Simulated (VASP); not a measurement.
Here is a VASP 6.6.1 calculation.

File INCAR:

```
SYSTEM = In3Sb
PREC = Accurate ; ENCUT = 520
EDIFF = 1E-6 ; ISMEAR = 0
SIGMA = 0.1 ; LREAL = .False.
LASPH = .True. ; NELM = 80
ALGO = Fast ; ISIF = 2
LWAVE = .False. ; LCHARG = .True.
GGA = PE ; LELF = .True.
LVHAR = .True. ; NBANDS = 30
```

The input KPOINTS:

```
Automatic mesh
0
Gamma
  12 12 8
  0 0 0
```

The input POSCAR:

```
In3Sb
1.0
    5.5820235834      0.0000000000      0.0000000000
   -2.7910117917      4.8341742278      0.0000000000
    0.0000000000      0.0000000000      5.6768221951
In Sb
3 1
Direct
    0.3333333333      0.6666666667      0.0000000000
    0.6666666667      0.3333333333      0.0000000000
    0.0000000000      0.0000000000      0.0000000000
    0.0000000000      0.0000000000      0.5000000000
```

Potentials or basis: VASP PAW PBE potentials, release 64 (In_d, Sb).

Command:

```console
$ cat potpaw_PBE.64/In_d/POTCAR potpaw_PBE.64/Sb/POTCAR > POTCAR
$ mpirun -np 1 vasp_std > vasp.out
```

What does it give for the band gap on the k mesh?

Zero (bands 22 and 23 overlap by 0.90 eV).

What does it give for the pressure?

0.0 GPa.

Caveat: spin-orbit coupling is left out, which moves the levels of the heavy elements.

The PBE single point behind this (4 atoms in its input) took 3.9 min of wall time on one MPI rank of Intel Xeon 6975P-C (Granite Rapids). The host was shared with other jobs.
